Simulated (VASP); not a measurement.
A run of VASP 6.6.1:

Contents of INCAR:

```
PREC = Accurate
ENCUT = 600
EDIFF = 1E-6
ISMEAR = 0
SIGMA = 0.15
LREAL = F
LASPH = T
NELM = 120
ALGO = Normal
ISIF = 2
LWAVE = F
LCHARG = T
GGA = PE
LELF = T
LVHAR = T
NBANDS = 39
GGA_COMPAT = F
```

File KPOINTS:

```
Automatic mesh
0
Gamma
  3 3 2
```

File POSCAR:

```
Sn2GeO3
1.0
    5.4934232181      0.0000000034      0.0000000000
   -2.7467116119      4.7574440589      0.0000000000
    0.0000000000      0.0000000000      3.7170339718
Sn Ge O
2 1 3
Direct
    0.3333333333      0.6666666667      0.5000000000
    0.6666666667      0.3333333333      0.5000000000
    0.0000000000      0.0000000000      0.0000000000
    0.3268311425      0.0000000000      0.0000000000
    0.0000000000      0.3268311425      0.0000000000
    0.6731688575      0.6731688575      0.0000000000
```

Potentials or basis: VASP PAW PBE potentials, release 64 (Sn_d, Ge_d, O).

The run is started by

```bash
$ cat potpaw_PBE.64/Sn_d/POTCAR potpaw_PBE.64/Ge_d/POTCAR potpaw_PBE.64/O/POTCAR > POTCAR
$ mpirun -np 1 vasp_std > vasp.out
```

Hardware: 1 thread of Intel(R) Xeon(R) Processor (Emerald Rapids), on a shared host.

Estimate the wall time of this run.

Run time: 40 s on 1 thread of Intel(R) Xeon(R) Processor (Emerald Rapids), on a shared host, peak memory 0.25 GiB. Counts: scf iterations 14, k points 6.
